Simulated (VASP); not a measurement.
# TiB2 (AlB2 type) (P6/mmm) in VASP: notebook

The runs below take TiB2 (AlB2 type) through single point, with PBEsol.

Program: VASP 6.6.1. These are calculated values, not measurements. Logs are shortened: lines on timing, memory, paths and dates and some standing lists are left out, and cuts for length are marked.

## Step 1: The cell of the first run

The structure is hexagonal, space group P6/mmm (No. 191). Conventional cell: a = 2.906 Å, b = 2.906 Å, c = 3.022 Å, α = 90.00°, β = 90.00°, γ = 120.00°. Ti (site symmetry 6/mmm) has 12 B at 2.26 Å and 8 Ti at 2.91 to 3.02 Å within 3.1 Å. B (site symmetry -6m2) has 3 B at 1.68 Å and 6 Ti at 2.26 Å within 2.3 Å.

## Step 2: Single point, PBEsol

Contents of INCAR:

```
SYSTEM = TiB2
  ALGO = Normal
  EDIFF = 1E-6
  ENCUT = 500
  GGA = PS
  GGA_COMPAT = .FALSE.
  ISIF = 2
  ISMEAR = -1
  LASPH = .TRUE.
  LCHARG = .FALSE.
  LREAL = .FALSE.
  LWAVE = .FALSE.
  NBANDS = 16
  NELM = 120
  PREC = Accurate
  SIGMA = 0.08
```

Contents of KPOINTS:

```
k-points
0
G
  11 11 9
  0 0 0
```

Contents of POSCAR:

```
TiB2
1.0
    2.9058096156      0.0000000000      0.0000000000
   -1.4529048078      2.5165049457      0.0000000000
    0.0000000000      0.0000000000      3.0223538578
Ti B
1 2
Direct
    0.0000000000      0.0000000000      0.0000000000
    0.3333333333      0.6666666667      0.5000000000
    0.6666666667      0.3333333333      0.5000000000
```

Potentials or basis: VASP PAW PBE potentials, release 64 (Ti_sv, B).

Started as:

```sh
$ cat potpaw_PBE.64/Ti_sv/POTCAR potpaw_PBE.64/B/POTCAR > POTCAR
$ mpirun -np 1 vasp_std > vasp.out
```

OUTCAR:

```text
SYSTEM = TiB2
   EDIFF = 1E-6
   ENCUT = 500
   GGA = PS
   ISIF = 2
   ISMEAR = -1
   LASPH = .TRUE.
   LREAL = .FALSE.
   NELM = 120
   PREC = Accurate

 ion  position               nearest neighbor table
   1  0.000  0.000  0.000-   2 2.26   3 2.26   2 2.26   3 2.26   3 2.26   3 2.26   2 2.26   2 2.26
                             3 2.26   3 2.26   2 2.26   2 2.26
   2  0.333  0.667  0.500-   3 1.68   3 1.68   3 1.68   1 2.26   1 2.26   1 2.26   1 2.26   1 2.26
                             1 2.26
   3  0.667  0.333  0.500-   2 1.68   2 1.68   2 1.68   1 2.26   1 2.26   1 2.26   1 2.26   1 2.26
                             1 2.26

  LATTYP: Found a hexagonal cell.
 ALAT       =     2.9058096156
 C/A-ratio  =     1.0401073221

  Lattice vectors:

 A1 = (   2.9058096156,   0.0000000000,   0.0000000000)
 A2 = (  -1.4529048078,   2.5165049457,   0.0000000000)
 A3 = (   0.0000000000,   0.0000000000,   3.0223538578)

Analysis of symmetry for initial positions (statically):
=====================================================================
 Subroutine PRICEL returns:
 Original cell was already a primitive cell.

 Routine SETGRP: Setting up the symmetry group for a
 hexagonal supercell.

 Subroutine GETGRP returns: Found 24 space group operations
 (whereof 24 operations were pure point group operations)
 out of a pool of 24 trial point group operations.

The static configuration has the point symmetry D_6h.

Analysis of symmetry for dynamics (positions and initial velocities):
=====================================================================
 Subroutine PRICEL returns:
 Original cell was already a primitive cell.

 Routine SETGRP: Setting up the symmetry group for a
 hexagonal supercell.

 Subroutine GETGRP returns: Found 24 space group operations
 (whereof 24 operations were pure point group operations)
 out of a pool of 24 trial point group operations.

The dynamic configuration has the point symmetry D_6h.

 Subroutine INISYM returns: Found 24 space group operations
 (whereof 24 operations are pure point group operations),
 and found     1 'primitive' translations

----------------------------------------------------------------------------------------

                                     Primitive cell

  volume of cell :      22.1009

  direct lattice vectors                    reciprocal lattice vectors
     2.905809616  0.000000000  0.000000000     0.344138169  0.198688264  0.000000000
    -1.452904808  2.516504946  0.000000000     0.000000000  0.397376529  0.000000000
     0.000000000  0.000000000  3.022353858     0.000000000  0.000000000  0.330867942
[... 89 lines left out ...]
   NSW    =      0    number of steps for IOM
   IBRION =     -1    ionic relax: 0-MD 1-quasi-New 2-CG
   NFREE  =      0    steps in history (QN), initial steepest desc. (CG)
   ISIF   =      2    stress and relaxation
   ISYM   =      2    0-nonsym 1-usesym 2-fastsym
   POTIM  = 0.5000    time-step for ionic-motion
   TEBEG  =    0.0;   TEEND  =   0.0 temperature during run
   PSTRESS=    0.0 pullay stress
   NELECT =      18.0000    total number of electrons
   NUPDOWN=      -1.0000    fix difference up-down
   EMIN   =  10.00;   EMAX   =-10.00  energy-range for DOS
   EFERMI =   0.00;   METHOD = LEGACY
   ISMEAR =    -1;   SIGMA  =   0.08  broadening in eV -4-tet -1-fermi 0-gaus
   EFERMI_NEDOS =   21; number of points for ismear=-14 and -15
   IALGO  =     38    algorithm
   IMIX   =      4    mixing-type and parameters
     AMIX     =   0.40;   BMIX     =  1.00
     AMIX_MAG =   1.60;   BMIX_MAG =  1.00
  volume/ion in A,a.u.               =       7.37        49.71
  Fermi-wavevector in a.u.,A,eV,Ry     =   1.528841  2.889090 31.801632  2.337354
  Thomas-Fermi vector in A             =   2.636544
   LORBIT       =      0    0 simple, 1 ext, 2 COOP (PROOUT), +10 PAW based schemes
   GGA     = PS    functional components
   LHFCALC =     F    Hartree Fock is set to
   AEXX    =    0.0000 exact exchange contribution
   IVDW    =     0    specifies the selected vdW correction
   LEPSILON=     F    determine dielectric tensor
   LRPA    =     F    only Hartree local field effects (RPA)
 non-spin polarized calculation
  energy-cutoff  :      500.00
  volume of cell :       22.10
 maximum number of plane-waves:       575
 NGX is ok and might be reduce to    24
   NGX = 11   NGY = 11   NGZ = 11

 number of electron      17.9999996 magnetization

 Free energy of the ion-electron system (eV)
  ---------------------------------------------------
  ext. energy  EPLUGINS =         0.00000000
  ---------------------------------------------------
  free energy    TOTEN  =       -25.42013472 eV

  energy without entropy =      -25.41385173  energy(sigma->0) =      -25.41699323

 E-fermi :  11.5521     XC(G=0): -13.6127

 val. band max:       11.5276262798   @ k =   0.0909  -0.0000   0.3333
 cond. band min:      11.5858488308   @ k =   0.1818   0.1818   0.1111
 fundamental gap:      0.0582225510
 Fermi energy:        11.5521232828

 k-point     1 :       0.0000    0.0000    0.0000
  band No.  band energies     occupation
      1     -44.6879      2.00000
      2     -21.1555      2.00000
      3     -20.7673      2.00000
      4     -20.7673      2.00000
      5      -2.6081      2.00000
      6       8.5003      2.00000
[... 433 lines left out ...]
      3     -21.0679      2.00000
      4     -20.8459      2.00000
      5      -1.2514      2.00000
      6       6.2506      2.00000
[... 8 lines left out ...]
     15      20.8714      0.00000
     16      21.8798      0.00000

 [... further k-points ...]

------------------------ aborting loop because EDIFF is reached ----------------------------------------

  FORCE on cell =-STRESS in cart. coord.  units (eV):
  Direction    XX          YY          ZZ          XY          YZ          ZX
  --------------------------------------------------------------------------------------
  -------------------------------------------------------------------------------------
  Total        6.0192731      6.0192731      5.9769815      0.0000000     -0.0000000      0.0000000
  in kB      436.3594408    436.3594408    433.2935624      0.0000000     -0.0000000      0.0000000
  external PRESSURE =     435.3374813 kB  Pullay stress =       0.0000000 kB

 VOLUME and BASIS-vectors are now :
 -----------------------------------------------------------------------------
  energy-cutoff  :      500.00
  volume of cell :       22.10
      direct lattice vectors                 reciprocal lattice vectors
     2.905809616  0.000000000  0.000000000     0.344138169  0.198688264  0.000000000
    -1.452904808  2.516504946  0.000000000     0.000000000  0.397376529  0.000000000
     0.000000000  0.000000000  3.022353858     0.000000000  0.000000000  0.330867942

 POSITION                                       TOTAL-FORCE (eV/Angst)
 -----------------------------------------------------------------------------------
      0.00000      0.00000      0.00000         0.000000      0.000000      0.000000
     -0.00000      1.67767      1.51118        -0.000000      0.000000     -0.000000
      1.45290      0.83883      1.51118         0.000000      0.000000      0.000000
 -----------------------------------------------------------------------------------
    total drift:                               -0.000000      0.000000      0.000000

  FREE ENERGIE OF THE ION-ELECTRON SYSTEM (eV)
  ---------------------------------------------------
  free  energy   TOTEN  =       -25.4201347201 eV

  energy  without entropy=      -25.4138517318  energy(sigma->0) =      -25.41699323
```

OSZICAR:

```text
N       E                     dE             d eps       ncg     rms          rms(c)
DAV:   1     0.122094309742E+03    0.12209E+03   -0.87632E+03  2560   0.128E+03
DAV:   2    -0.238972099228E+02   -0.14599E+03   -0.14086E+03  2808   0.347E+02
DAV:   3    -0.304491224498E+02   -0.65519E+01   -0.65006E+01  3624   0.719E+01
DAV:   4    -0.305868130648E+02   -0.13769E+00   -0.13766E+00  3120   0.933E+00
DAV:   5    -0.305903446265E+02   -0.35316E-02   -0.35315E-02  3624   0.121E+00    0.214E+01
DAV:   6    -0.253753074647E+02    0.52150E+01   -0.17272E+01  3592   0.519E+01    0.518E+00
DAV:   7    -0.254055641521E+02   -0.30257E-01   -0.84327E-01  2728   0.955E+00    0.446E+00
DAV:   8    -0.254189581685E+02   -0.13394E-01   -0.89452E-02  4000   0.262E+00    0.613E-01
DAV:   9    -0.254202350745E+02   -0.12769E-02   -0.63465E-03  3128   0.915E-01    0.140E-01
DAV:  10    -0.254203071326E+02   -0.72058E-04   -0.25314E-03  3240   0.678E-01    0.210E-01
DAV:  11    -0.254201386444E+02    0.16849E-03   -0.47723E-04  3336   0.280E-01    0.661E-02
DAV:  12    -0.254201345244E+02    0.41201E-05   -0.32587E-05  3120   0.494E-02    0.938E-03
DAV:  13    -0.254201347201E+02   -0.19570E-06   -0.19510E-06  2864   0.124E-02
   1 F= -.25420135E+02 E0= -.25416993E+02  d E =-.628299E-02
```

It took 33 s on 1 thread of Intel Xeon 8481C, shared host; peak memory 0.15 GiB.

Results:

- Free energy: -25.4201 eV
- Pressure: 43.5 GPa
- Band gap on the k mesh: zero (bands 9 and 10 overlap by 0.75 eV)

Stress tensor (GPa, compression positive):
```
43.64  0.00  0.00
 0.00 43.64  0.00
 0.00  0.00 43.33
```

Caveat: the cell stands under pressure; the PAW data sets were made with another functional, which shifts forces and pressure a little.

## Step 3: Single point, PBEsol

This run uses another cell than the first one, of 6.70 Å³/atom.

Contents of INCAR:

```
SYSTEM = TiB2
ALGO     = Normal         ! electronic algorithm
EDIFF    = 1E-6           ! SCF threshold, eV
ENCUT    = 500            ! plane-wave cutoff, eV
GGA      = PS             ! functional
GGA_COMPAT= .False.      
ISIF     = 2              ! what is computed and relaxed
ISMEAR   = -1             ! smearing method
LASPH    = .True.         ! aspherical terms in the spheres
LCHARG   = .False.        ! write CHGCAR
LREAL    = .False.        ! projectors in reciprocal space
LWAVE    = .False.        ! write WAVECAR
NBANDS   = 16             ! bands
NELM     = 120            ! most SCF steps
PREC     = Accurate       ! precision mode
SIGMA    = 0.08           ! smearing width, eV
```

Contents of KPOINTS:

```
k-points
0
Gamma
  11 11 9
  0 0 0
```

Contents of POSCAR:

```
TiB2
1.0
    2.8239659689      0.0000000000      0.0000000000
   -1.4119829845      2.4456262685      0.0000000000
    0.0000000000      0.0000000000      2.9091627669
Ti B
1 2
Direct
    0.0000000000      0.0000000000      0.0000000000
    0.3333333333      0.6666666667      0.5000000000
    0.6666666667      0.3333333333      0.5000000000
```

Potentials or basis: VASP PAW PBE potentials, release 64 (Ti_sv, B).

Started as:

```sh
$ cat potpaw_PBE.64/Ti_sv/POTCAR potpaw_PBE.64/B/POTCAR > POTCAR
$ mpirun -np 1 vasp_std > vasp.out
```

OUTCAR:

```text
SYSTEM = TiB2
   EDIFF = 1E-6
   ENCUT = 500
   GGA = PS
   ISIF = 2
   ISMEAR = -1
   LASPH = .True.
   LREAL = .False.
   NELM = 120
   PREC = Accurate

 ion  position               nearest neighbor table
   1  0.000  0.000  0.000-   2 2.18   3 2.18   2 2.18   3 2.18   3 2.18   3 2.18   2 2.18   2 2.18
                             3 2.18   3 2.18   2 2.18   2 2.18
   2  0.333  0.667  0.500-   3 1.63   3 1.63   3 1.63   1 2.18   1 2.18   1 2.18   1 2.18   1 2.18
                             1 2.18
   3  0.667  0.333  0.500-   2 1.63   2 1.63   2 1.63   1 2.18   1 2.18   1 2.18   1 2.18   1 2.18
                             1 2.18

  LATTYP: Found a hexagonal cell.
[... 654 lines left out ...]
  --------------------------------------------------------------------------------------
  -------------------------------------------------------------------------------------
  Total       11.3938722     11.3938722     11.3248543     -0.0000000      0.0000000     -0.0000000
  in kB      908.5824775    908.5824775    903.0787767     -0.0000000      0.0000000     -0.0000000
  external PRESSURE =     906.7479105 kB  Pullay stress =       0.0000000 kB

 VOLUME and BASIS-vectors are now :
 -----------------------------------------------------------------------------
  energy-cutoff  :      500.00
  volume of cell :       20.09
      direct lattice vectors                 reciprocal lattice vectors
     2.823965969  0.000000000  0.000000000     0.354111916  0.204446610  0.000000000
    -1.411982985  2.445626268  0.000000000     0.000000000  0.408893220  0.000000000
     0.000000000  0.000000000  2.909162767     0.000000000  0.000000000  0.343741509

 POSITION                                       TOTAL-FORCE (eV/Angst)
 -----------------------------------------------------------------------------------
      0.00000      0.00000      0.00000        -0.000000      0.000000      0.000000
     -0.00000      1.63042      1.45458         0.000000     -0.000000      0.000000
      1.41198      0.81521      1.45458        -0.000000      0.000000     -0.000000
 -----------------------------------------------------------------------------------
    total drift:                               -0.000000      0.000000      0.000000

  FREE ENERGIE OF THE ION-ELECTRON SYSTEM (eV)
  ---------------------------------------------------
  free  energy   TOTEN  =       -24.5965426669 eV

  energy  without entropy=      -24.5903942919  energy(sigma->0) =      -24.59346848
```

OSZICAR:

```text
N       E                     dE             d eps       ncg     rms          rms(c)
DAV:   1     0.121077537674E+03    0.12108E+03   -0.88399E+03  2568   0.132E+03
DAV:   2    -0.233565693187E+02   -0.14443E+03   -0.13982E+03  2808   0.349E+02
DAV:   3    -0.297218117421E+02   -0.63652E+01   -0.63107E+01  3432   0.719E+01
DAV:   4    -0.298595046742E+02   -0.13769E+00   -0.13761E+00  3248   0.941E+00
DAV:   5    -0.298635184952E+02   -0.40138E-02   -0.40137E-02  3432   0.129E+00    0.253E+01
DAV:   6    -0.245328062779E+02    0.53307E+01   -0.15973E+01  3672   0.543E+01    0.680E+00
DAV:   7    -0.245697677693E+02   -0.36961E-01   -0.83218E-01  2712   0.879E+00    0.530E+00
DAV:   8    -0.245957501020E+02   -0.25982E-01   -0.14098E-01  4008   0.390E+00    0.654E-01
DAV:   9    -0.245968350691E+02   -0.10850E-02   -0.42028E-03  2712   0.616E-01    0.141E-01
DAV:  10    -0.245965695858E+02    0.26548E-03   -0.11411E-03  3488   0.351E-01    0.109E-01
DAV:  11    -0.245965391735E+02    0.30412E-04   -0.60890E-05  2872   0.764E-02    0.632E-02
DAV:  12    -0.245965422123E+02   -0.30388E-05   -0.32946E-05  3008   0.597E-02    0.560E-03
DAV:  13    -0.245965426669E+02   -0.45461E-06   -0.24553E-06  2888   0.150E-02
   1 F= -.24596543E+02 E0= -.24593468E+02  d E =-.614838E-02
```

Wall time 16 s (1 thread of Intel Xeon 8481C, shared host); peak memory 0.15 GiB.

Results:

| Quantity | Value |
| --- | --- |
| Free energy | -24.5965 eV |
| Pressure | 90.7 GPa |
| Band gap on the k mesh | zero (bands 9 and 10 overlap by 1.02 eV) |

Stress tensor (GPa, compression positive):
```
90.86  0.00  0.00
 0.00 90.86  0.00
 0.00  0.00 90.31
```

Caveat: the cell stands under pressure; the PAW data sets were made with another functional, which shifts forces and pressure a little.

The gap in the log of VASP goes by the Fermi energy; the results here count the filled bands.